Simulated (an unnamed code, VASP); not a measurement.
# Ir in VASP and in the unnamed code

The input INCAR:

```
SYSTEM = Ir
PREC     = Accurate       ! precision mode
ENCUT    = 520            ! plane-wave cutoff, eV
EDIFF    = 1E-7           ! SCF threshold, eV
ISMEAR   = 0              ! smearing method
SIGMA    = 0.01           ! smearing width, eV
LREAL    = .False.        ! projectors in reciprocal space
LASPH    = .True.         ! aspherical terms in the spheres
NELM     = 100            ! most SCF steps
ALGO     = Normal         ! electronic algorithm
ISIF     = 2              ! what is computed and relaxed
LWAVE    = .False.        ! write WAVECAR
LCHARG   = .True.         ! write CHGCAR
GGA      = CA             ! functional
LELF     = .True.         ! ELF
LVHAR    = .True.       
NBANDS   = 10             ! bands
```

KPOINTS

```
regular mesh
0
Gamma
  14 14 14
  0 0 0
```

The input POSCAR:

```
Ir
1.0
    0.0000000000      1.9060927672      1.9060927672
    1.9060927672      0.0000000000      1.9060927672
    1.9060927672      1.9060927672      0.0000000000
Ir
1
Direct
    0.0000000000      0.0000000000      0.0000000000
```

Input for the unnamed code:

```yaml
crystal:
  lattice:
    - [0.0, 1.9060927672, 1.9060927672]
    - [1.9060927672, 0.0, 1.9060927672]
    - [1.9060927672, 1.9060927672, 0.0]
  atoms:
    - { symbol: Ir, position: [0.0, 0.0, 0.0] }
hamiltonian:
  xc: lda
  pseudopotentials:
    kind: paw
    paw:
      Ir: "pseudopotentials/Ir.paw"
basis:
  ecutwfc: 420
  fft_grid_basis: typed
kpoints:
  mp_grid: { grid: [14, 14, 14], shift: [0, 0, 0] }
magnetization:
  spin_polarized: false
scf:
  occupations: { method: gaussian, width: 0.01 }
  lower_state_search: "off"
output:
  stress: true
```

Alike in both runs: task single point; functional LDA; k mesh 14 × 14 × 14; occupations gaussian, width 0.01 eV; no spin polarisation.

|  | VASP | unnamed code |
| --- | --- | --- |
| version | VASP 6.6.1 | unnamed code |
| potentials or method | VASP PAW LDA potentials, release 64 (Ir), cutoff 520 eV | plane waves (420 eV) with PAW, scalar-relativistic |
| valence electrons in the cell | 9 | 17 |

|  | VASP | unnamed code | unnamed code less VASP |
| --- | --- | --- | --- |
| pressure (GPa) | 2.4 | -0.2 | -2.60 |

LDA's correlation is that of Perdew and Zunger in VASP and of Perdew and Wang (1992) in the unnamed code. VASP's potentials hold 9 valence electrons a cell and the unnamed code's 17, so a difference there can come from the potentials and not from the codes.

Spin-orbit coupling is off throughout.

Run times:

- unnamed code: 0.62 s of wall time on 2 threads of an Arm Neoverse V2, started by `dft run input.yaml --threads 2 --pin off --max-ram 5120MiB --backend cpu --events-out ev --progress --plain --runs-dir out`.

Each time is that of a single run on a shared host, so it is rough. A run may also have computed things that aren't shown. The unnamed code was a development build. These times show the scale of the cost.
